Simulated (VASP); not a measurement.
# Mg in VASP: single point with PBE

Aim: the single point of Mg with PBE.

All numbers are computed with VASP 6.6.1; they aren't measurements. Logs are shortened: lines on timing, memory, paths and dates and some standing lists are left out, and cuts for length are marked.

## Step 1: The cell of the first run

The cell holds a sublattice, 14 atoms: a = 10.376 Å, b = 6.294 Å, c = 6.294 Å, α = 60.67°, β = 90.00°, γ = 90.00°.

## Step 2: Single point, PBE

File INCAR:

```
SYSTEM = Mg
PREC     = Accurate       ! precision mode
ENCUT    = 520            ! plane-wave cutoff, eV
EDIFF    = 1E-6           ! SCF threshold, eV
ISMEAR   = 0              ! smearing method
SIGMA    = 0.1            ! smearing width, eV
LREAL    = .FALSE.        ! projectors in reciprocal space
LASPH    = .TRUE.         ! aspherical terms in the spheres
NELM     = 120            ! most SCF steps
ALGO     = Normal         ! electronic algorithm
ISIF     = 2              ! what is computed and relaxed
LWAVE    = .FALSE.        ! write WAVECAR
LCHARG   = .TRUE.         ! write CHGCAR
GGA      = PE             ! functional
LELF     = .TRUE.         ! ELF
LVHAR    = .TRUE.       
NBANDS   = 27             ! bands
GGA_COMPAT= .FALSE.
```

File KPOINTS:

```
regular mesh
0
G
  4 6 6
  0 0 0
```

File POSCAR:

```
Mg
1.0
   10.3764831400      0.0000000000      0.0000000000
    0.0000000000      3.1789549997      5.4322119281
    0.0000000000     -3.1789549997      5.4322119281
Mg
14
Direct
    0.0000000000      0.1662361200      0.1662361200
    0.0000000000      0.6664980800      0.6664980800
    0.5000000000      0.1660416300      0.6668254700
    0.0000000000      0.1667286800      0.6670693800
    0.5000000000      0.6668254700      0.1660416300
    0.0000000000      0.6670693800      0.1667286800
    0.2517245400      0.3352317000      0.8332498000
    0.7482754600      0.3352317000      0.8332498000
    0.2517245400      0.8332498000      0.3352317000
    0.7482754600      0.8332498000      0.3352317000
    0.2497004100      0.3328424600      0.3328424600
    0.7502995900      0.3328424600      0.3328424600
    0.2504621900      0.8321236300      0.8321236300
    0.7495378100      0.8321236300      0.8321236300
```

Potentials or basis: VASP PAW PBE potentials, release 64 (Mg).

Launch:

```sh
$ cat potpaw_PBE.64/Mg/POTCAR > POTCAR
$ mpirun -np 1 vasp_std > vasp.out
```

OUTCAR:

```text
SYSTEM = Mg
   PREC = Accurate
   ENCUT = 520
   EDIFF = 1E-6
   ISMEAR = 0
   LREAL = .FALSE.
   LASPH = .TRUE.
   NELM = 120
   ISIF = 2
   GGA = PE

 ion  position               nearest neighbor table
   1  0.000  0.166  0.166-   4 3.14   6 3.14   6 3.15   4 3.15  11 3.16  12 3.16   2 3.18   2 3.18
                             9 3.19  10 3.19   7 3.19   8 3.19
   2  0.000  0.666  0.666-   4 3.14   6 3.14   4 3.15   6 3.15  13 3.16  14 3.16   1 3.18   1 3.18
                             7 3.18   8 3.18   9 3.18  10 3.18
   3  0.500  0.166  0.667-   7 3.16   8 3.16  13 3.17  14 3.17   5 3.17  11 3.18  12 3.18   5 3.18
[... 9 lines left out ...]
   8  0.748  0.335  0.833-  14 3.12  12 3.14   3 3.16  12 3.16  10 3.17  14 3.17   2 3.18   4 3.18
                             1 3.19  10 3.19
   9  0.252  0.833  0.335-  13 3.12  11 3.14   5 3.16  11 3.16   7 3.17  13 3.17   2 3.18   6 3.18
                             1 3.19   7 3.19
  10  0.748  0.833  0.335-  14 3.12  12 3.14   5 3.16  12 3.16   8 3.17  14 3.17   2 3.18   6 3.18
                             1 3.19   8 3.19
  11  0.250  0.333  0.333-   7 3.14   9 3.14   9 3.16   7 3.16   1 3.16   4 3.17   6 3.17   5 3.18
                             3 3.18  13 3.18  13 3.18
  12  0.750  0.333  0.333-   8 3.14  10 3.14  10 3.16   8 3.16   1 3.16   4 3.17   6 3.17   5 3.18
                             3 3.18  14 3.18  14 3.18
  13  0.250  0.832  0.832-   7 3.12   9 3.12   2 3.16   9 3.17   7 3.17   3 3.17   5 3.17  11 3.18
                            11 3.18   4 3.18   6 3.18
  14  0.750  0.832  0.832-   8 3.12  10 3.12   2 3.16  10 3.17   8 3.17   3 3.17   5 3.17  12 3.18
                            12 3.18   4 3.18   6 3.18

  LATTYP: Found a base centered orthorhombic cell.
 ALAT       =     6.3579099994
 B/A-ratio  =     1.7088042859
 C/A-ratio  =     1.6320588277

  Lattice vectors:

 A1 = (   0.0000000000,   3.1789549997,  -5.4322119281)
 A2 = (   0.0000000000,   3.1789549997,   5.4322119281)
 A3 = (  10.3764831400,   0.0000000000,   0.0000000000)

Analysis of symmetry for initial positions (statically):
=====================================================================
 Subroutine PRICEL returns:
 Original cell was already a primitive cell.

 Routine SETGRP: Setting up the symmetry group for a
 base centered orthorhombic supercell.

 Subroutine GETGRP returns: Found  4 space group operations
 (whereof  4 operations were pure point group operations)
 out of a pool of  8 trial point group operations.

The static configuration has the point symmetry C_2v.

[... 152 lines left out ...]
   EFERMI_NEDOS =   21; number of points for ismear=-14 and -15
   IALGO  =     38    algorithm
   IMIX   =      4    mixing-type and parameters
     AMIX     =   0.40;   BMIX     =  1.00
     AMIX_MAG =   1.60;   BMIX_MAG =  1.00
  volume/ion in A,a.u.               =      25.60       172.75
  Fermi-wavevector in a.u.,A,eV,Ry     =   0.699864  1.322551  6.664267  0.489810
  Thomas-Fermi vector in A             =   1.783860
   LORBIT       =      0    0 simple, 1 ext, 2 COOP (PROOUT), +10 PAW based schemes
   GGA     = PE    functional components
   LHFCALC =     F    Hartree Fock is set to
   AEXX    =    0.0000 exact exchange contribution
   IVDW    =     0    specifies the selected vdW correction
   LEPSILON=     F    determine dielectric tensor
   LRPA    =     F    only Hartree local field effects (RPA)
 non-spin polarized calculation
 Gauss-broadening in eV      SIGMA  =   0.10
  energy-cutoff  :      520.00
  volume of cell :      358.38
 maximum number of plane-waves:      9693
 NGX is ok and might be reduce to    80
   NGX = 39   NGY = 23   NGZ = 23

 number of electron      28.0000000 magnetization

 Free energy of the ion-electron system (eV)
  ---------------------------------------------------
  ext. energy  EPLUGINS =         0.00000000
  ---------------------------------------------------
  free energy    TOTEN  =       -19.51658388 eV

  energy without entropy =      -19.47439713  energy(sigma->0) =      -19.49549050

 E-fermi :   1.9846     XC(G=0):  -8.0636

 val. band max:        1.9797509643   @ k =   0.5000   0.3333   0.1667
 cond. band min:       1.9870540170   @ k =   0.2500   0.1667   0.0000
 fundamental gap:      0.0073030527
 Fermi energy:         1.9846132120

 k-point     1 :       0.0000    0.0000    0.0000
  band No.  band energies     occupation
      1      -4.6933      2.00000
      2      -3.4054      2.00000
      3      -2.7284      2.00000
      4      -0.0074      2.00000
      5       0.0697      2.00000
      6       0.2143      2.00000
[... 685 lines left out ...]
     25       4.9984      0.00000
     26       5.4248      0.00000

 [... further k-points ...]

 [bands above 26 left out]

------------------------ aborting loop because EDIFF is reached ----------------------------------------

  FORCE on cell =-STRESS in cart. coord.  units (eV):
  Direction    XX          YY          ZZ          XY          YZ          ZX
  --------------------------------------------------------------------------------------
  -------------------------------------------------------------------------------------
  Total       -1.4343168     -0.6551783     -0.3414025      0.0000000      0.0000000      0.0000000
  in kB       -6.4123084     -2.9290636     -1.5262862      0.0000000      0.0000000      0.0000000
  external PRESSURE =      -3.6225528 kB  Pullay stress =       0.0000000 kB

 VOLUME and BASIS-vectors are now :
 -----------------------------------------------------------------------------
  energy-cutoff  :      520.00
  volume of cell :      358.38
      direct lattice vectors                 reciprocal lattice vectors
    10.376483140  0.000000000  0.000000000     0.096371766  0.000000000  0.000000000
     0.000000000  3.178955000  5.432211928     0.000000000  0.157284391  0.092043537
     0.000000000 -3.178955000  5.432211928     0.000000000 -0.157284391  0.092043537

 POSITION                                       TOTAL-FORCE (eV/Angst)
 -----------------------------------------------------------------------------------
      0.00000      0.00000      1.80606        -0.000000      0.000000     -0.037658
      0.00000      0.00000      7.24112        -0.000000      0.000000     -0.043592
      5.18824     -1.59197      4.52431        -0.000000      0.011360     -0.143139
      0.00000     -1.59056      4.52937        -0.000000      0.001201      0.015321
      5.18824      1.59197      4.52431        -0.000000     -0.011360     -0.143139
      0.00000      1.59056      4.52937        -0.000000     -0.001201      0.015321
      2.61202     -1.58318      6.34744         0.063044     -0.029630      0.068807
      7.76447     -1.58318      6.34744        -0.063044     -0.029630      0.068807
      2.61202      1.58318      6.34744         0.063044      0.029630      0.068807
      7.76447      1.58318      6.34744        -0.063044      0.029630      0.068807
      2.59101      0.00000      3.61614         0.086738      0.000000     -0.002540
      7.78547      0.00000      3.61614        -0.086738      0.000000     -0.002540
      2.59892      0.00000      9.04054         0.070181      0.000000      0.033369
      7.77757      0.00000      9.04054        -0.070181      0.000000      0.033369
 -----------------------------------------------------------------------------------
    total drift:                               -0.000000     -0.000000      0.000036

  FREE ENERGIE OF THE ION-ELECTRON SYSTEM (eV)
  ---------------------------------------------------
  free  energy   TOTEN  =       -19.5165838800 eV

  energy  without entropy=      -19.4743971262  energy(sigma->0) =      -19.49549050
```

It took 19 min on 1 thread of Intel Xeon 8259CL, shared host; peak memory 0.6 GiB.

What came out:

* Free energy: -19.5166 eV
* Pressure: -0.4 GPa
* Largest force: 0.144 eV/Å
* Band gap on the k mesh: zero (bands 14 and 15 overlap by 0.85 eV)

Forces in eV/Å, atoms in the order of the input:
```
Mg   0.000  0.000 -0.038
Mg   0.000  0.000 -0.044
Mg   0.000  0.011 -0.143
Mg   0.000  0.001  0.015
Mg   0.000 -0.011 -0.143
Mg   0.000 -0.001  0.015
Mg   0.063 -0.030  0.069
Mg  -0.063 -0.030  0.069
Mg   0.063  0.030  0.069
Mg  -0.063  0.030  0.069
Mg   0.087  0.000 -0.003
Mg  -0.087  0.000 -0.003
Mg   0.070  0.000  0.033
Mg  -0.070  0.000  0.033
```

Stress tensor (GPa, compression positive):
```
-0.64  0.00  0.00
 0.00 -0.29  0.00
 0.00  0.00 -0.15
```
